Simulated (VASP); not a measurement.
# Co (P6_3/mmc) in VASP: single point with PBEsol

Aim: the single point of Co with PBEsol.

Program: VASP 6.6.1. These are calculated values, not measurements. Logs are shortened: lines on timing, memory, paths and dates and some standing lists are left out, and cuts for length are marked.

## (1) The cell of the first run

The structure is hexagonal, space group P6_3/mmc (No. 194). The conventional cell has a = 2.471 Å, b = 2.471 Å, c = 8.088 Å, α = 90.00°, β = 90.00°, γ = 120.00°. Co (site symmetry -3m) has 12 Co at 2.47 Å within 3.3 Å. Within 3.3 Å of Co (site symmetry -6m2) lie 12 Co at 2.47 Å.

## (2) Single point, PBEsol, collinear spin, ferromagnetic start

Contents of INCAR:

```
SYSTEM = Co
  PREC = Accurate
  ENCUT = 600
  EDIFF = 1E-6
  ISMEAR = 0
  SIGMA = 0.1
  LREAL = .False.
  LASPH = .True.
  NELM = 200
  ALGO = Normal
  ISIF = 2
  LWAVE = .False.
  LCHARG = .True.
  ISPIN = 2
  MAGMOM = 2 2 2 2
  LORBIT = 11
  LMAXMIX = 4
  GGA = PS
  LELF = .True.
  LVHAR = .True.
  NBANDS = 30
  GGA_COMPAT = .False.
```

Contents of KPOINTS:

```
Automatic mesh
0
Gamma
  9 9 2
  0 0 0
```

Contents of POSCAR:

```
Co
1.0
    2.4705617800      0.0000000000      0.0000000000
   -1.2352808900      2.1395692600      0.0000000000
    0.0000000000      0.0000000000      8.0882338000
Co
4
Direct
    0.0000000000      0.0000000000      0.0000000000
    0.3333333300      0.6666666700      0.2500000000
    0.0000000000      0.0000000000      0.5000000000
    0.6666666700      0.3333333300      0.7500000000
```

Potentials or basis: VASP PAW PBE potentials, release 64 (Co).

Run with:

```sh
cat potpaw_PBE.64/Co/POTCAR > POTCAR
mpirun -np 1 vasp_std > vasp.out
```

OUTCAR:

```text
SYSTEM = Co
   PREC = Accurate
   ENCUT = 600
   EDIFF = 1E-6
   ISMEAR = 0
   LREAL = .False.
   LASPH = .True.
   NELM = 200
   ISIF = 2
   ISPIN = 2
   LORBIT = 11
   GGA = PS

 ion  position               nearest neighbor table
   1  0.000  0.000  0.000-   2 2.47   4 2.47   2 2.47   4 2.47   4 2.47   2 2.47
   2  0.333  0.667  0.250-   1 2.47   3 2.47   1 2.47   3 2.47   1 2.47   3 2.47
   3  0.000  0.000  0.500-   2 2.47   4 2.47   2 2.47   4 2.47   4 2.47   2 2.47
   4  0.667  0.333  0.750-   1 2.47   3 2.47   1 2.47   3 2.47   1 2.47   3 2.47

  LATTYP: Found a hexagonal cell.
 ALAT       =     2.4705617800
 C/A-ratio  =     3.2738439757

  Lattice vectors:

 A1 = (   2.4705617800,   0.0000000000,   0.0000000000)
 A2 = (  -1.2352808900,   2.1395692600,   0.0000000000)
 A3 = (   0.0000000000,   0.0000000000,   8.0882338000)

Analysis of symmetry for initial positions (statically):
=====================================================================
 Subroutine PRICEL returns:
 Original cell was already a primitive cell.

 Routine SETGRP: Setting up the symmetry group for a
 hexagonal supercell.

 Subroutine GETGRP returns: Found 24 space group operations
 (whereof 12 operations were pure point group operations)
 out of a pool of 24 trial point group operations.

The static configuration has the point symmetry D_3d.
 The point group associated with its full space group is D_6h.

Analysis of symmetry for dynamics (positions and initial velocities):
=====================================================================
 Subroutine PRICEL returns:
 Original cell was already a primitive cell.

 Routine SETGRP: Setting up the symmetry group for a
 hexagonal supercell.

 Subroutine GETGRP returns: Found 24 space group operations
 (whereof 12 operations were pure point group operations)
 out of a pool of 24 trial point group operations.

The dynamic configuration has the point symmetry D_3d.
 The point group associated with its full space group is D_6h.

Analysis of structural, dynamic, and magnetic symmetry:
=====================================================================
 Subroutine PRICEL returns:
 Original cell was already a primitive cell.

 Routine SETGRP: Setting up the symmetry group for a
 hexagonal supercell.

 Subroutine GETGRP returns: Found 24 space group operations
 (whereof 12 operations were pure point group operations)
 out of a pool of 24 trial point group operations.

The overall configuration has the point symmetry D_3d.
 The point group associated with its full space group is D_6h.

 Subroutine INISYM returns: Found 24 space group operations
 (whereof 12 operations are pure point group operations),
 and found     1 'primitive' translations

----------------------------------------------------------------------------------------

                                     Primitive cell

  volume of cell :      42.7539

  direct lattice vectors                    reciprocal lattice vectors
     2.470561780  0.000000000  0.000000000     0.404766239  0.233691897  0.000000000
    -1.235280890  2.139569260  0.000000000     0.000000000  0.467383795  0.000000000
     0.000000000  0.000000000  8.088233800     0.000000000  0.000000000  0.123636386

  length of vectors
     2.470561780  2.470561777  8.088233800     0.467383794  0.467383795  0.123636386

  position of ions in fractional coordinates (direct lattice)
     0.000000000  0.000000000  0.000000000
     0.333333330  0.666666670  0.250000000
     0.000000000  0.000000000  0.500000000
     0.666666670  0.333333330  0.750000000

  ion indices of the primitive-cell ions
   primitive index   ion index
                 1           1
                 2           2
                 3           3
                 4           4

----------------------------------------------------------------------------------------

 KPOINTS: Automatic mesh

Automatic generation of k-mesh.
 Grid dimensions read from file:
 generate k-points for:    9    9    2

 Generating k-lattice:

  Cartesian coordinates                     Fractional coordinates (reciprocal lattice)
     0.044974027  0.025965766  0.000000000     0.111111111  0.000000000  0.000000000
     0.000000000  0.051931533  0.000000000     0.000000000  0.111111111  0.000000000
     0.000000000  0.000000000  0.061818193     0.000000000  0.000000000  0.500000000

  Length of vectors
     0.051931533  0.051931533  0.061818193

  Shift w.r.t. Gamma in fractional coordinates (k-lattice)
     0.000000000  0.000000000  0.000000000

 Subroutine IBZKPT returns following result:
 ===========================================

 Found     24 irreducible k-points:

 Following reciprocal coordinates:
            Coordinates               Weight
  0.000000  0.000000  0.000000      1.000000
  0.111111 -0.000000  0.000000      6.000000
  0.222222 -0.000000  0.000000      6.000000
  0.333333  0.000000  0.000000      6.000000
  0.444444 -0.000000  0.000000      6.000000
  0.111111  0.111111  0.000000      6.000000
[... 16 lines left out ...]
  0.333333  0.222222  0.500000     12.000000
  0.333333  0.333333  0.500000      2.000000
   k-points           NKPTS =     24   k-points in BZ     NKDIM =     24   number of bands    NBANDS=     30
   number of dos      NEDOS =    301   number of ions     NIONS =      4
   total plane-waves  NPLWV =  28000
   dimension x,y,z NGX =    20 NGY =   20 NGZ =   70
   dimension x,y,z NGXF=    40 NGYF=   40 NGZF=  140
   ions per type =               4
   NGX,Y,Z   is equivalent  to a cutoff of  13.46, 13.46, 14.39 a.u.
   NGXF,Y,Z  is equivalent  to a cutoff of  26.92, 26.92, 28.78 a.u.
 SYSTEM =  Co
   PREC   = accura    normal or accurate (medium, high low for compatibility)
   ISTART =      0    job   : 0-new  1-cont  2-samecut
   ICHARG =      2    charge: 1-file 2-atom 10-const
   ISPIN  =      2    spin polarized calculation?
   LNONCOLLINEAR =      F non collinear calculations
   LSORBIT =      F    spin-orbit coupling
   LASPH  =      T    aspherical Exc in radial PAW
   ENCUT  =  600.0 eV  44.10 Ry    6.64 a.u.   4.93  4.93 16.15*2*pi/ulx,y,z
   NELM   =    200;   NELMIN=  2; NELMDL= -5     # of ELM steps
   EDIFF  = 0.1E-05   stopping-criterion for ELM
   LREAL  =      F    real-space projection
   EDIFFG = 0.1E-04   stopping-criterion for IOM
   NSW    =      0    number of steps for IOM
   IBRION =     -1    ionic relax: 0-MD 1-quasi-New 2-CG
   NFREE  =      0    steps in history (QN), initial steepest desc. (CG)
   ISIF   =      2    stress and relaxation
   ISYM   =      2    0-nonsym 1-usesym 2-fastsym
   POTIM  = 0.5000    time-step for ionic-motion
   TEBEG  =    0.0;   TEEND  =   0.0 temperature during run
   PSTRESS=    0.0 pullay stress
   NELECT =      36.0000    total number of electrons
   NUPDOWN=      -1.0000    fix difference up-down
   EMIN   =  10.00;   EMAX   =-10.00  energy-range for DOS
   EFERMI =   0.00;   METHOD = LEGACY
   ISMEAR =     0;   SIGMA  =   0.10  broadening in eV -4-tet -1-fermi 0-gaus
   EFERMI_NEDOS =   21; number of points for ismear=-14 and -15
   IALGO  =     38    algorithm
   IMIX   =      4    mixing-type and parameters
     AMIX     =   0.40;   BMIX     =  1.00
     AMIX_MAG =   1.60;   BMIX_MAG =  1.00
  volume/ion in A,a.u.               =      10.69        72.13
  Fermi-wavevector in a.u.,A,eV,Ry     =   1.545908  2.921343 32.515647  2.389833
  Thomas-Fermi vector in A             =   2.651220
   LORBIT       =     11    0 simple, 1 ext, 2 COOP (PROOUT), +10 PAW based schemes
   GGA     = PS    functional components
   LHFCALC =     F    Hartree Fock is set to
   AEXX    =    0.0000 exact exchange contribution
   IVDW    =     0    specifies the selected vdW correction
   LEPSILON=     F    determine dielectric tensor
   LRPA    =     F    only Hartree local field effects (RPA)
 spin polarized calculation
 Gauss-broadening in eV      SIGMA  =   0.10
  energy-cutoff  :      600.00
  volume of cell :       42.75
 maximum number of plane-waves:      1473
 NGX is ok and might be reduce to    20

 number of electron      36.0000003 magnetization       6.3545688

 Free energy of the ion-electron system (eV)
  ---------------------------------------------------
  ext. energy  EPLUGINS =         0.00000000
  ---------------------------------------------------
  free energy    TOTEN  =       -30.86599770 eV

  energy without entropy =      -30.84236657  energy(sigma->0) =      -30.85418214

 E-fermi :  10.3346     XC(G=0): -13.6681

 val. band max:       10.3160022552   @ k =   0.4444   0.1111   0.0000
 cond. band min:      10.3355352788   @ k =   0.2222   0.1111   0.5000
 fundamental gap:      0.0195330236
 Fermi energy:        10.3346420985

 spin component 1

 k-point     1 :       0.0000    0.0000    0.0000
  band No.  band energies     occupation
      1       1.2142      1.00000
      2       3.4454      1.00000
      3       3.4514      1.00000
      4       5.0710      1.00000
      5       7.2933      1.00000
      6       7.3317      1.00000
[... 781 lines left out ...]
     29      21.2570      0.00000
     30      21.2570      0.00000
 Fermi energy:        10.3346420985

 spin component 2

 k-point     1 :       0.0000    0.0000    0.0000
  band No.  band energies     occupation
      1       1.2919      1.00000
      2       3.5890      1.00000
      3       3.5927      1.00000
      4       5.9839      1.00000
      5       8.6068      1.00000
      6       8.6683      1.00000
[... 781 lines left out ...]
     29      21.8729      0.00000
     30      21.8729      0.00000

------------------------ aborting loop because EDIFF is reached ----------------------------------------

  FORCE on cell =-STRESS in cart. coord.  units (eV):
  Direction    XX          YY          ZZ          XY          YZ          ZX
  --------------------------------------------------------------------------------------
  -------------------------------------------------------------------------------------
  Total       -1.8905939     -1.8905938     -2.1478988      0.0000000      0.0000000      0.0000000
  in kB      -70.8488915    -70.8488913    -80.4912425      0.0000000      0.0000000      0.0000000
  external PRESSURE =     -74.0630084 kB  Pullay stress =       0.0000000 kB

 VOLUME and BASIS-vectors are now :
 -----------------------------------------------------------------------------
  energy-cutoff  :      600.00
  volume of cell :       42.75
      direct lattice vectors                 reciprocal lattice vectors
     2.470561780  0.000000000  0.000000000     0.404766239  0.233691897  0.000000000
    -1.235280890  2.139569260  0.000000000     0.000000000  0.467383795  0.000000000
     0.000000000  0.000000000  8.088233800     0.000000000  0.000000000  0.123636386

 POSITION                                       TOTAL-FORCE (eV/Angst)
 -----------------------------------------------------------------------------------
      0.00000      0.00000      0.00000        -0.000000      0.000000     -0.000000
     -0.00000      1.42638      2.02206        -0.000000      0.000000      0.000000
      0.00000      0.00000      4.04412        -0.000000      0.000000     -0.000000
      1.23528      0.71319      6.06618         0.000000     -0.000000      0.000000
 -----------------------------------------------------------------------------------
    total drift:                               -0.000000      0.000000      0.000000

  FREE ENERGIE OF THE ION-ELECTRON SYSTEM (eV)
  ---------------------------------------------------
  free  energy   TOTEN  =       -30.8659976997 eV

  energy  without entropy=      -30.8423665720  energy(sigma->0) =      -30.85418214

 total charge

# of ion       s       p       d       tot
------------------------------------------
    1        0.496   0.537   7.271   8.303
    2        0.496   0.539   7.262   8.297
    3        0.496   0.537   7.271   8.303
    4        0.496   0.539   7.262   8.297
--------------------------------------------------
tot          1.984   2.151  29.065  33.200

 magnetization (x)

# of ion       s       p       d       tot
------------------------------------------
    1       -0.014  -0.046   1.644   1.584
    2       -0.014  -0.044   1.670   1.613
    3       -0.014  -0.046   1.644   1.584
    4       -0.014  -0.044   1.670   1.613
--------------------------------------------------
tot         -0.056  -0.179   6.628   6.393
```

It took 3.5 min on 1 thread of Intel Xeon 8481C, shared host; peak memory 0.21 GiB.

Results:

* Free energy: -30.8660 eV
* Pressure: -7.4 GPa
* Net moment: 6.35 μB per cell
* Site moments: Co +1.58, +1.61 (each value once) μB
* Valence electrons inside the program's atomic spheres: Co 8.30

Levels at points of the mesh, in eV from the Fermi level:
Spin up:
```csv
k point,band 19,band 20,band 21,band 22,band 23,band 24
"(0.00, 0.00, 0.00)",-1.46,-1.13,-1.13,-0.74,-0.74,-0.35
"(0.00, 0.00, 0.50)",-1.60,-1.60,-0.91,-0.91,-0.91,-0.91
```
Spin down:
| k point | band 12 | band 13 | band 14 | band 15 | band 16 | band 17 |
| --- | --- | --- | --- | --- | --- | --- |
| (0.00, 0.00, 0.00) | -0.88 | -0.88 | -0.82 | -0.82 | -0.30 | 0.04 |
| (0.00, 0.00, 0.50) | -1.08 | -0.96 | -0.96 | -0.96 | -0.96 | 0.23 |

Caveat: the k points lie up to 0.39 Å⁻¹ apart; the PAW data sets were made with another functional, which shifts forces and pressure a little.
